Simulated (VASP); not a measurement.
# Te2Pt in VASP: single point with PBE

Aim: the single point of Te2Pt with PBE.

All numbers are computed with VASP 6.6.1; they aren't measurements. Logs are shortened: lines on timing, memory, paths and dates and some standing lists are left out, and cuts for length are marked.

### Step 1. The cell of the first run

The cell holds a slab with vacuum, 3 atoms: a = 3.973 Å, b = 3.973 Å, c = 26.580 Å, α = 90.00°, β = 90.00°, γ = 120.00°.

### Step 2. Single point, PBE

Contents of INCAR:

```
SYSTEM = Te2Pt
PREC     = Accurate       ! precision mode
ENCUT    = 400            ! plane-wave cutoff, eV
EDIFF    = 1E-6           ! SCF threshold, eV
ISMEAR   = 0              ! smearing method
SIGMA    = 0.04           ! smearing width, eV
LREAL    = .FALSE.        ! projectors in reciprocal space
LASPH    = .TRUE.         ! aspherical terms in the spheres
NELM     = 120            ! most SCF steps
ALGO     = Normal         ! electronic algorithm
ISIF     = 2              ! what is computed and relaxed
LWAVE    = .FALSE.        ! write WAVECAR
LCHARG   = .FALSE.        ! write CHGCAR
LDIPOL   = .TRUE.       
IDIPOL   = 3            
DIPOL    = 0.5 0.5 0.328
GGA      = PE             ! functional
NBANDS   = 18             ! bands
GGA_COMPAT= .FALSE.      
NELMDL   = -8
```

Contents of KPOINTS:

```
regular mesh
0
G
  12 12 1
  0 0 0
```

Contents of POSCAR:

```
Te2Pt
1.0
    3.9725546440      0.0000000000      0.0000000000
   -1.9862773220      3.4403332396      0.0000000000
    0.0000000000      0.0000000000     26.5800000000
Te Pt
2 1
Direct
    0.3333333333      0.6666666667      0.2751310207
    0.6666666667      0.3333333333      0.3817045244
    0.0000000000      0.0000000000      0.3284617395
```

Potentials or basis: VASP PAW PBE potentials, release 64 (Te, Pt).

Command:

```console
> cat potpaw_PBE.64/Te/POTCAR potpaw_PBE.64/Pt/POTCAR > POTCAR
> mpirun -np 1 vasp_std > vasp.out
```

OUTCAR:

```text
SYSTEM = Te2Pt
   PREC = Accurate
   ENCUT = 400
   EDIFF = 1E-6
   ISMEAR = 0
   LREAL = .FALSE.
   LASPH = .TRUE.
   NELM = 120
   ISIF = 2
   GGA = PE
   NELMDL = -8

 ion  position               nearest neighbor table
   1  0.333  0.667  0.275-   3 2.70   3 2.70   3 2.70   2 3.64   2 3.64   2 3.64
   2  0.667  0.333  0.382-   3 2.70   3 2.70   3 2.70   1 3.64   1 3.64   1 3.64
   3  0.000  0.000  0.328-   2 2.70   2 2.70   2 2.70   1 2.70   1 2.70   1 2.70

  LATTYP: Found a hexagonal cell.
 ALAT       =     3.9725546440
 C/A-ratio  =     6.6909085921

  Lattice vectors:

 A1 = (   3.9725546440,   0.0000000000,   0.0000000000)
 A2 = (  -1.9862773220,   3.4403332396,   0.0000000000)
 A3 = (   0.0000000000,   0.0000000000,  26.5800000000)

Analysis of symmetry for initial positions (statically):
=====================================================================
 Subroutine PRICEL returns:
 Original cell was already a primitive cell.

 Routine SETGRP: Setting up the symmetry group for a
 hexagonal supercell.

 Subroutine GETGRP returns: Found  6 space group operations
 (whereof  6 operations were pure point group operations)
 out of a pool of 24 trial point group operations.

The static configuration has the point symmetry C_3v.

Analysis of symmetry for dynamics (positions and initial velocities):
=====================================================================
 Subroutine PRICEL returns:
 Original cell was already a primitive cell.

 Routine SETGRP: Setting up the symmetry group for a
 hexagonal supercell.

 Subroutine GETGRP returns: Found  6 space group operations
 (whereof  6 operations were pure point group operations)
 out of a pool of 24 trial point group operations.

The dynamic configuration has the point symmetry C_3v.

 Subroutine INISYM returns: Found  6 space group operations
 (whereof  6 operations are pure point group operations),
 and found     1 'primitive' translations

----------------------------------------------------------------------------------------

                                     Primitive cell

  volume of cell :     363.2665

  direct lattice vectors                    reciprocal lattice vectors
     3.972554644  0.000000000  0.000000000     0.251727186  0.145334758  0.000000000
    -1.986277322  3.440333240  0.000000000     0.000000000  0.290669517  0.000000000
     0.000000000  0.000000000 26.580000000     0.000000000  0.000000000  0.037622272

  length of vectors
     3.972554644  3.972554644 26.580000000     0.290669517  0.290669517  0.037622272

  position of ions in fractional coordinates (direct lattice)
     0.333333333  0.666666667  0.275131021
     0.666666667  0.333333333  0.381704524
     0.000000000  0.000000000  0.328461739

  ion indices of the primitive-cell ions
   primitive index   ion index
                 1           1
                 2           2
                 3           3

----------------------------------------------------------------------------------------

 KPOINTS: regular mesh

Automatic generation of k-mesh.
 Grid dimensions read from file:
 generate k-points for:   12   12    1

 Generating k-lattice:

  Cartesian coordinates                     Fractional coordinates (reciprocal lattice)
     0.020977265  0.012111230  0.000000000     0.083333333  0.000000000  0.000000000
     0.000000000  0.024222460  0.000000000     0.000000000  0.083333333  0.000000000
     0.000000000  0.000000000  0.037622272     0.000000000  0.000000000  1.000000000

  Length of vectors
     0.024222460  0.024222460  0.037622272

  Shift w.r.t. Gamma in fractional coordinates (k-lattice)
     0.000000000  0.000000000  0.000000000

 Subroutine IBZKPT returns following result:
 ===========================================

 Found     19 irreducible k-points:

 Following reciprocal coordinates:
            Coordinates               Weight
  0.000000  0.000000  0.000000      1.000000
  0.083333 -0.000000  0.000000      6.000000
  0.166667  0.000000  0.000000      6.000000
  0.250000 -0.000000  0.000000      6.000000
  0.333333 -0.000000  0.000000      6.000000
  0.416667 -0.000000  0.000000      6.000000
[... 11 lines left out ...]
  0.333333  0.250000  0.000000     12.000000
  0.333333  0.333333  0.000000      2.000000
   k-points           NKPTS =     19   k-points in BZ     NKDIM =     19   number of bands    NBANDS=     18
   number of dos      NEDOS =    301   number of ions     NIONS =      3
   total plane-waves  NPLWV = 141120
   dimension x,y,z NGX =    28 NGY =   28 NGZ =  180
   dimension x,y,z NGXF=    56 NGYF=   56 NGZF=  360
   ions per type =               2   1
   NGX,Y,Z   is equivalent  to a cutoff of  11.72, 11.72, 11.26 a.u.
   NGXF,Y,Z  is equivalent  to a cutoff of  23.44, 23.44, 22.52 a.u.
 SYSTEM =  Te2Pt
   PREC   = accura    normal or accurate (medium, high low for compatibility)
   ISTART =      0    job   : 0-new  1-cont  2-samecut
   ICHARG =      2    charge: 1-file 2-atom 10-const
   ISPIN  =      1    spin polarized calculation?
   LNONCOLLINEAR =      F non collinear calculations
   LSORBIT =      F    spin-orbit coupling
   LASPH  =      T    aspherical Exc in radial PAW
   ENCUT  =  400.0 eV  29.40 Ry    5.42 a.u.   6.48  6.48 43.35*2*pi/ulx,y,z
   NELM   =    120;   NELMIN=  2; NELMDL= -8     # of ELM steps
   EDIFF  = 0.1E-05   stopping-criterion for ELM
   LREAL  =      F    real-space projection
   EDIFFG = 0.1E-04   stopping-criterion for IOM
   NSW    =      0    number of steps for IOM
   IBRION =     -1    ionic relax: 0-MD 1-quasi-New 2-CG
   NFREE  =      0    steps in history (QN), initial steepest desc. (CG)
   ISIF   =      2    stress and relaxation
   ISYM   =      2    0-nonsym 1-usesym 2-fastsym
   POTIM  = 0.5000    time-step for ionic-motion
   TEBEG  =    0.0;   TEEND  =   0.0 temperature during run
   PSTRESS=    0.0 pullay stress
   NELECT =      22.0000    total number of electrons
   NUPDOWN=      -1.0000    fix difference up-down
   EMIN   =  10.00;   EMAX   =-10.00  energy-range for DOS
   EFERMI =   0.00;   METHOD = LEGACY
   ISMEAR =     0;   SIGMA  =   0.04  broadening in eV -4-tet -1-fermi 0-gaus
   EFERMI_NEDOS =   21; number of points for ismear=-14 and -15
   IALGO  =     38    algorithm
   IMIX   =      4    mixing-type and parameters
     AMIX     =   0.40;   BMIX     =  1.00
     AMIX_MAG =   1.60;   BMIX_MAG =  1.00
  volume/ion in A,a.u.               =     121.09       817.15
  Fermi-wavevector in a.u.,A,eV,Ry     =   0.642896  1.214897  5.623492  0.413315
  Thomas-Fermi vector in A             =   1.709717
   LORBIT       =      0    0 simple, 1 ext, 2 COOP (PROOUT), +10 PAW based schemes
   GGA     = PE    functional components
   LHFCALC =     F    Hartree Fock is set to
   AEXX    =    0.0000 exact exchange contribution
   IVDW    =     0    specifies the selected vdW correction
   LEPSILON=     F    determine dielectric tensor
   LRPA    =     F    only Hartree local field effects (RPA)
 non-spin polarized calculation
 Gauss-broadening in eV      SIGMA  =   0.04
  energy-cutoff  :      400.00
  volume of cell :      363.27
 maximum number of plane-waves:      6711
 NGX is ok and might be reduce to    28
   NGX = 13   NGY = 13   NGZ = 87

 dipolmoment           0.000000      0.000000     -0.000007 electrons x Angstroem

 number of electron      21.9999999 magnetization

 dipolmoment           0.000000      0.000000      0.000058 electrons x Angstroem

 Free energy of the ion-electron system (eV)
  ---------------------------------------------------
  ext. energy  EPLUGINS =         0.00000000
  ---------------------------------------------------
  free energy    TOTEN  =       -13.47738500 eV

  energy without entropy =      -13.47738500  energy(sigma->0) =      -13.47738500

 E-fermi :  -1.8350     XC(G=0):  -2.6928

 val. band max:       -2.0421435299   @ k =   0.0000   0.0000   0.0000
 cond. band min:      -1.4105392925   @ k =   0.2500   0.2500   0.0000
 fundamental gap:      0.6316042374
 Fermi energy:        -1.8350025389

 k-point     1 :       0.0000    0.0000    0.0000
  band No.  band energies     occupation
      1     -14.9823      2.00000
      2     -13.0642      2.00000
      3      -7.2800      2.00000
      4      -7.1603      2.00000
      5      -7.1603      2.00000
      6      -5.4634      2.00000
[... 10 lines left out ...]
     17       2.6512      0.00000
     18       3.2762      0.00000

 k-point     2 :       0.0833   -0.0000    0.0000
  band No.  band energies     occupation
      1     -14.9060      2.00000
      2     -13.0578      2.00000
      3      -7.2157      2.00000
      4      -7.1833      2.00000
      5      -7.1243      2.00000
      6      -5.5282      2.00000
[... 10 lines left out ...]
     17       2.7850      0.00000
     18       3.3178      0.00000

 k-point     3 :       0.1667    0.0000    0.0000
  band No.  band energies     occupation
      1     -14.6840      2.00000
      2     -13.0424      2.00000
      3      -7.2384      2.00000
      4      -7.0288      2.00000
      5      -7.0175      2.00000
      6      -5.7755      2.00000
[... 10 lines left out ...]
     17       3.0570      0.00000
     18       3.4399      0.00000

 k-point     4 :       0.2500   -0.0000    0.0000
  band No.  band energies     occupation
      1     -14.3403      2.00000
      2     -13.0286      2.00000
      3      -7.2759      2.00000
      4      -6.9152      2.00000
      5      -6.7835      2.00000
      6      -6.2391      2.00000
[... 10 lines left out ...]
     17       3.5014      0.00000
     18       3.8402      0.00000

 k-point     5 :       0.3333   -0.0000    0.0000
  band No.  band energies     occupation
      1     -13.9244      2.00000
      2     -13.0319      2.00000
      3      -7.5449      2.00000
      4      -6.8405      2.00000
      5      -6.8148      2.00000
      6      -6.2205      2.00000
[... 10 lines left out ...]
     17       3.6972      0.00000
     18       4.1404      0.00000

 k-point     6 :       0.4167   -0.0000    0.0000
  band No.  band energies     occupation
      1     -13.5237      2.00000
      2     -13.0753      2.00000
      3      -8.0848      2.00000
      4      -6.8204      2.00000
      5      -6.5955      2.00000
      6      -6.0347      2.00000
[... 202 lines left out ...]
 k-point    16 :       0.4167    0.1667    0.0000
  band No.  band energies     occupation
      1     -13.1860      2.00000
      2     -13.1394      2.00000
      3      -8.1012      2.00000
      4      -7.0089      2.00000
      5      -6.4007      2.00000
      6      -5.9333      2.00000
[... 10 lines left out ...]
     17       4.6596      0.00000
     18       4.6940      0.00000

 k-point    17 :       0.2500    0.2500    0.0000
  band No.  band energies     occupation
      1     -13.4292      2.00000
      2     -13.0346      2.00000
      3      -7.6472      2.00000
      4      -7.0725      2.00000
      5      -6.6928      2.00000
      6      -6.0105      2.00000
[... 10 lines left out ...]
     17       5.0294      0.00000
     18       5.0512      0.00000

 k-point    18 :       0.3333    0.2500    0.0000
  band No.  band energies     occupation
      1     -13.1814      2.00000
      2     -13.0685      2.00000
      3      -7.8371      2.00000
      4      -7.0829      2.00000
      5      -6.8156      2.00000
      6      -5.8720      2.00000
[... 10 lines left out ...]
     17       5.0549      0.00000
     18       5.3864      0.00000

 k-point    19 :       0.3333    0.3333    0.0000
  band No.  band energies     occupation
      1     -13.0856      2.00000
      2     -13.0819      2.00000
      3      -7.7180      2.00000
      4      -7.1101      2.00000
      5      -7.1082      2.00000
      6      -5.8075      2.00000
[... 10 lines left out ...]
     17       5.0549      0.00000
     18       5.4572      0.00000

------------------------ aborting loop because EDIFF is reached ----------------------------------------

 vacuum level on the upper side and lower side of the slab       (xc-potential included)        -0.007        -0.008

  FORCE on cell =-STRESS in cart. coord.  units (eV):
  Direction    XX          YY          ZZ          XY          YZ          ZX
  --------------------------------------------------------------------------------------
  -------------------------------------------------------------------------------------
  Total        0.8114918      0.8114918     -0.0651873      0.0000000      0.0000000      0.0000000
  in kB        3.5790630      3.5790630     -0.2875068      0.0000000      0.0000000      0.0000000
  external PRESSURE =       2.2902064 kB  Pullay stress =       0.0000000 kB

 VOLUME and BASIS-vectors are now :
 -----------------------------------------------------------------------------
  energy-cutoff  :      400.00
  volume of cell :      363.27
      direct lattice vectors                 reciprocal lattice vectors
     3.972554644  0.000000000  0.000000000     0.251727186  0.145334758  0.000000000
    -1.986277322  3.440333240  0.000000000     0.000000000  0.290669517  0.000000000
     0.000000000  0.000000000 26.580000000     0.000000000  0.000000000  0.037622272

 POSITION                                       TOTAL-FORCE (eV/Angst)
 -----------------------------------------------------------------------------------
     -0.00000      2.29356      7.31298        -0.000000     -0.000000      0.023623
      1.98628      1.14678     10.14571         0.000000      0.000000     -0.008538
      0.00000      0.00000      8.73051        -0.000000      0.000000     -0.015085
 -----------------------------------------------------------------------------------
    total drift:                               -0.000000     -0.000000     -0.000190

  FREE ENERGIE OF THE ION-ELECTRON SYSTEM (eV)
  ---------------------------------------------------
  free  energy   TOTEN  =       -13.4773849984 eV

  energy  without entropy=      -13.4773849984  energy(sigma->0) =      -13.47738500

 vacuum level on the upper side and lower side of the slab         2.609         2.608
```

Wall time 3.1 min (1 thread of Intel Xeon 8481C, shared host); peak memory 0.4 GiB.

What came out:

```yaml
Free_energy: -13.4774 eV
Largest_force: 0.024 eV/Å
Band_gap_on_the_k_mesh: 0.63 eV (least direct gap 1.22 eV)
```

Forces in eV/Å, atoms in the order of the input:
```
Te   0.000  0.000  0.024
Te   0.000  0.000 -0.009
Pt   0.000  0.000 -0.015
```

Caveat: spin-orbit coupling is left out, which moves the levels of the heavy elements.
